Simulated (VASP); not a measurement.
BeSe2, 6 atoms in the cell. The structure is hexagonal, space group P6_3/mmc (No. 194). The conventional cell has a = 3.220 Å, b = 3.220 Å, c = 12.523 Å, α = 90.00°, β = 90.00°, γ = 120.00°. Be (site symmetry -6m2) has 6 Se at 2.41 Å and 6 Be at 3.22 Å within 3.3 Å. Within 3.3 Å of Se (site symmetry 3m) lie 3 Be at 2.41 Å and 7 Se at 3.07 to 3.22 Å. 

| Property | Result |
| --- | --- |
| Program | VASP 6.6.1 |
| Task | single point |
| Functional | PBE |
| Potentials or basis | VASP PAW PBE potentials, release 64 (Be, Se) |
| Cutoff | 600 eV |
| k mesh | 6 × 6 × 2 |
| Occupations | gaussian, width 0.1 eV |
| Spin | no spin polarisation |
| Dipole correction | no |
| Further INCAR settings | ALGO = Normal; EDIFF = 1e-06; NBANDS = 23 |

Potentials or basis: VASP PAW PBE potentials, release 64 (Be, Se).

Command:

```bash
$ cat potpaw_PBE.64/Be/POTCAR potpaw_PBE.64/Se/POTCAR > POTCAR
$ mpirun -np 1 vasp_std > vasp.out
```

Hardware: 1 thread of Intel Xeon 8481C, on a shared host.

Q: How long does it take, and how much memory?

A: It took 49 s on 1 thread of Intel Xeon 8481C, on a shared host, peak memory 0.26 GiB. Counts: scf iterations 12, k points 14.
